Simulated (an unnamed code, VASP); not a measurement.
**Hf2Si: VASP beside the unnamed code**

The input INCAR:

```
  PREC = Accurate
  ENCUT = 520
  EDIFF = 1E-7
  ISMEAR = 0
  SIGMA = 0.15
  LREAL = F
  LASPH = T
  NELM = 60
  ALGO = Fast
  ISIF = 2
  LWAVE = F
  LCHARG = F
  GGA = PS
  NBANDS = 33
```

KPOINTS

```
Automatic mesh
0
Gamma
  12 12 12
```

File POSCAR:

```
Hf2Si
1.0
   -3.0925596410      3.0925596410      2.5716076326
    3.0925596410     -3.0925596410      2.5716076326
    3.0925596410      3.0925596410     -2.5716076326
Hf Si
4 2
Direct
    0.8432528484      0.6567471516      0.5000000000
    0.3432528484      0.8432528484      0.1865056968
    0.1567471516      0.3432528484      0.5000000000
    0.6567471516      0.1567471516      0.8134943033
    0.7500000000      0.7500000000      0.0000000000
    0.2500000000      0.2500000000      0.0000000000
```

Input for the unnamed code:

```yaml
crystal:
  lattice:
    - [-3.092559641, 3.092559641, 2.5716076326]
    - [3.092559641, -3.092559641, 2.5716076326]
    - [3.092559641, 3.092559641, -2.5716076326]
  atoms:
    - { symbol: Hf, position: [0.8432528484, 0.6567471516, 0.5] }
    - { symbol: Hf, position: [0.3432528484, 0.8432528484, 0.1865056968] }
    - { symbol: Hf, position: [0.1567471516, 0.3432528484, 0.5] }
    - { symbol: Hf, position: [0.6567471516, 0.1567471516, 0.8134943033] }
    - { symbol: Si, position: [0.75, 0.75, 0.0] }
    - { symbol: Si, position: [0.25, 0.25, 0.0] }
basis:
  ecutwfc: 420
kpoints:
  mp_grid: { grid: [12, 12, 12] }
hamiltonian:
  xc: pbesol
scf:
  occupations: { method: gaussian, width: 0.15 }
output:
  forces: true
  stress: true
  eigenvalues: true
```

Change from the starting cell: strain -0.050 along x and y, +0.000 along z, atoms carried along.

Alike in both runs: task single point; functional PBEsol; k mesh 12 × 12 × 12; occupations gaussian, width 0.15 eV; no spin polarisation.

|  | VASP | unnamed code |
| --- | --- | --- |
| version | VASP 6.6.1 | unnamed code |
| potentials or method | VASP PAW PBE potentials, release 64 (Hf_pv, Si) | scalar-relativistic, plane waves, PAW |
| plane-wave cutoff (eV) | 520 | 420 |
| valence electrons in the cell | 48 | 112 |

VASP gave:

* gap on the k mesh at the Fermi level (eV): none
* pressure (GPa): 18.3
* traceless stress, the component that is largest in VASP (GPa): -6.73
* rms of the force components (eV/Å): 0.030

Question: Estimate the unnamed code's values.

Answer: gap on the k mesh at the Fermi level (eV): none; pressure (GPa): 18.2; traceless stress, the component that is largest in VASP (GPa): -6.69; rms of the force components (eV/Å): 0.021.

VASP's potentials were made for PBE, not for PBEsol. Atom by atom the forces differ by 0.009 eV/Å (rms over components). A gap of «none» marks a metal or a gap that the smearing closes. The functional is the same, so the differences come from potentials, cutoffs and numerics. VASP's potentials hold 48 valence electrons a cell and the unnamed code's 112, so a difference there can come from the potentials and not from the codes.

Spin-orbit coupling is off throughout.

Run times:

- unnamed code: 59 s of wall time on 2 threads of an AMD EPYC (Zen 3), started by `dft run input.yaml --threads 2 --pin off --max-ram 5120MiB --backend cpu --events-out ev --progress --plain --runs-dir out`.

Each run was timed once on a host shared with other jobs, which can slow it. A time includes anything else that the run computed. The unnamed code was a development build. These times show the scale of the cost.
